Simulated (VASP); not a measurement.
Here is a VASP 6.6.1 calculation.

The input INCAR:

```
  PREC = Accurate
  ENCUT = 600
  EDIFF = 1E-6
  ISMEAR = 0
  SIGMA = 0.1
  LREAL = False
  LASPH = True
  NELM = 200
  ALGO = Normal
  ISIF = 2
  LWAVE = False
  LCHARG = True
  ISPIN = 2
  MAGMOM = 0 0 0 1 1 1
  LORBIT = 11
  GGA = PE
  LELF = True
  LVHAR = True
  NBANDS = 40
  GGA_COMPAT = False
```

KPOINTS

```
Automatic mesh
0
Gamma
  6 6 4
```

Contents of POSCAR:

```
InGa2N3
1.0
    5.2283092800      0.0000000000      0.0000000000
   -2.6141546400      4.5278486500      0.0000000000
    0.0000000000      0.0000000000      4.3080694600
In Ga N
1 2 3
Direct
    0.0000000000      0.0000000000      0.0000000000
    0.3333333300      0.6666666700      0.0000000000
    0.6666666700      0.3333333300      0.0000000000
    0.5000000000      0.0000000000      0.5000000000
    0.0000000000      0.5000000000      0.5000000000
    0.5000000000      0.5000000000      0.5000000000
```

Potentials or basis: VASP PAW PBE potentials, release 64 (In_d, Ga_d, N).

Command:

```bash
$ cat potpaw_PBE.64/In_d/POTCAR potpaw_PBE.64/Ga_d/POTCAR potpaw_PBE.64/N/POTCAR > POTCAR
$ mpirun -np 1 vasp_std > vasp.out
```

(1) Predict the pressure.

(2) What does it give for the net moment?

(3) What does it give for the site moments?

## Answers

(1) -12.2 GPa.

(2) 0.44 μB per cell.

(3) In -0.01; Ga -0.01; N +0.12 μB.

Caveat: the k points lie up to 0.36 Å⁻¹ apart; a moment this small can come from the mesh or the smearing.

The PBE single point behind this (6 atoms in its input) took 5.4 min (wall time) on one MPI rank of virtual AMD Turin. The host was shared with other jobs, which can slow a run.
